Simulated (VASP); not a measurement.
A run of VASP 6.6.1 is set up as follows.

File POSCAR:

```
HfN
1.0
    0.0000000000      2.4548220000      2.6389336500
    2.4548220000      0.0000000000      2.6389336500
    2.4548220000      2.4548220000      0.0000000000
Hf N
1 1
Direct
    0.0000000000      0.0000000000      0.0000000000
    0.7500000000      0.7500000000      0.7500000000
```

The input INCAR.step1:

```
PREC = Accurate
ENCUT = 520
ISMEAR = 0
SIGMA = 0.15
LREAL = F
LASPH = T
NELM = 100
NBANDS = 14
GGA = PE
ALGO = Normal
EDIFF = 1E-4
LWAVE = T
LCHARG = F
```

The input INCAR.step2:

```
PREC = Accurate
ENCUT = 520
EDIFF = 1E-6
ISMEAR = 0
SIGMA = 0.15
LREAL = F
LASPH = T
NELM = 100
ALGO = Normal
ISIF = 2
LWAVE = F
LCHARG = F
METAGGA = R2SCAN
LMIXTAU = T
NBANDS = 14
ISTART = 1
```

KPOINTS

```
regular mesh
0
Gamma
  16 16 16
```

Potentials or basis: VASP PAW PBE potentials, release 64 (Hf_pv, N).

Command:

```bash
$ cat potpaw_PBE.64/Hf_pv/POTCAR potpaw_PBE.64/N/POTCAR > POTCAR
$ cp INCAR.step1 INCAR
$ mpirun -np 1 vasp_std > vasp.out
$ cp INCAR.step2 INCAR
$ mpirun -np 1 vasp_std > vasp.out
```

**Question.** Predict the band gap on the k mesh.

**Answer.** Zero (an odd number of electrons rules out a gap without spin polarisation).

**Question.** Predict the pressure.

**Answer.** -15.9 GPa.

Stress tensor (GPa, compression positive):
```
-11.54   0.00   0.00
  0.00 -11.54   0.00
  0.00   0.00 -24.50
```

Caveat: the cell differs from its parent crystal (strain +0.0750 x Voigt [0, 0, 1, 0, 0, 0]); the stress differs along the axes, from -25 to -12 GPa; the PAW data sets were made with another functional, which shifts forces and pressure a little; spin-orbit coupling is left out, which moves the levels of the heavy elements; an odd number of electrons without spin polarisation forces a metal; a magnetic or distorted state may lie lower.

Time and hardware: the r2SCAN single point behind this (2 atoms in its input) took 9 min (wall time) on one MPI rank of Intel Xeon Platinum 8375C (Ice Lake). The host was shared, so the time is rough.
